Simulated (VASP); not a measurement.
Set up this calculation in VASP 6.6.1, as the native input.

- Task: single point
- Functional: PBE
- Potentials or basis: VASP PAW PBE potentials, release 64 (Cd, Te)
- Cutoff: 500 eV
- k mesh: 5 × 5 × 5
- Occupations: gaussian, width 0.2 eV
- Spin: no spin polarisation
- Dipole correction: no
- Further INCAR settings: ALGO = Normal; EDIFF = 1e-06; NBANDS = 22

The structure of Cd2Te lies in POSCAR:

```
Cd2Te
1.0
    0.0000000000      3.6389162791      3.6389162791
    3.6389162791      0.0000000000      3.6389162791
    3.6389162791      3.6389162791      0.0000000000
Cd Te
2 1
Direct
    0.2500000000      0.2500000000      0.2500000000
    0.7500000000      0.7500000000      0.7500000000
    0.0000000000      0.0000000000      0.0000000000
```

The cell was generated, and may not be a known phase.

These files were run (other wordings do the same):

INCAR

```
SYSTEM = Cd2Te
  PREC = Accurate
  ENCUT = 500
  EDIFF = 1E-6
  ISMEAR = 0
  SIGMA = 0.2
  LREAL = .False.
  LASPH = .True.
  NELM = 120
  ALGO = Normal
  ISIF = 2
  LWAVE = .False.
  LCHARG = .False.
  GGA = PE
  NBANDS = 22
  GGA_COMPAT = .False.
```

KPOINTS

```
Automatic mesh
0
Gamma
  5 5 5
  0 0 0
```

Potentials or basis: VASP PAW PBE potentials, release 64 (Cd, Te).

Launch:

```bash
$ cat potpaw_PBE.64/Cd/POTCAR potpaw_PBE.64/Te/POTCAR > POTCAR
$ mpirun -np 1 vasp_std > vasp.out
```

It gave:

| Item | Value |
| --- | --- |
| Pressure | 0.4 GPa |
| Band gap on the k mesh | zero (bands 15 and 16 overlap by 0.65 eV) |

Caveat: semilocal functionals underestimate gaps, and a narrow one can read as zero; spin-orbit coupling is left out, which moves the levels of the heavy elements.

It took 24 s on 1 thread of Intel Xeon 8481C, with other jobs on the host, peak memory 0.24 GiB.
